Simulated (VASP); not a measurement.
A run of VASP 6.6.1:

Contents of INCAR:

```
PREC     = Accurate       # precision mode
ENCUT    = 500            # plane-wave cutoff, eV
EDIFF    = 1E-6           # SCF threshold, eV
ISMEAR   = 0              # smearing method
SIGMA    = 0.1            # smearing width, eV
LREAL    = False          # projectors in reciprocal space
LASPH    = True           # aspherical terms in the spheres
NELM     = 120            # most SCF steps
ALGO     = Normal         # electronic algorithm
ISIF     = 2              # what is computed and relaxed
LWAVE    = False          # write WAVECAR
LCHARG   = True           # write CHGCAR
GGA      = PE             # functional
LELF     = True           # ELF
LVHAR    = True         
NBANDS   = 23             # bands
GGA_COMPAT= False
```

Contents of KPOINTS:

```
Automatic mesh
0
Gamma
  6 6 6
```

File POSCAR:

```
CaSc2
1.0
    1.7268422113      0.9969928156      8.3750720449
   -1.7268422113      0.9969928156      8.3750720449
    0.0000000000     -1.9939856311      8.3750720450
Ca Sc
1 2
Direct
    0.0000000000      0.0000000000      0.0000000000
    0.7845506694      0.7845506694      0.7845506694
    0.2154493306      0.2154493306      0.2154493306
```

Potentials or basis: VASP PAW PBE potentials, release 64 (Ca_sv, Sc_sv).

Command:

```console
$ cat potpaw_PBE.64/Ca_sv/POTCAR potpaw_PBE.64/Sc_sv/POTCAR > POTCAR
$ mpirun -np 1 vasp_std > vasp.out
```

Hardware: 1 thread of Intel Xeon 8481C (shared host).

Estimate the wall time of this run.

Run time: 5.9 min on 1 thread of Intel Xeon 8481C, on a shared host, peak memory 0.55 GiB. Counts: scf iterations 16, k points 32.
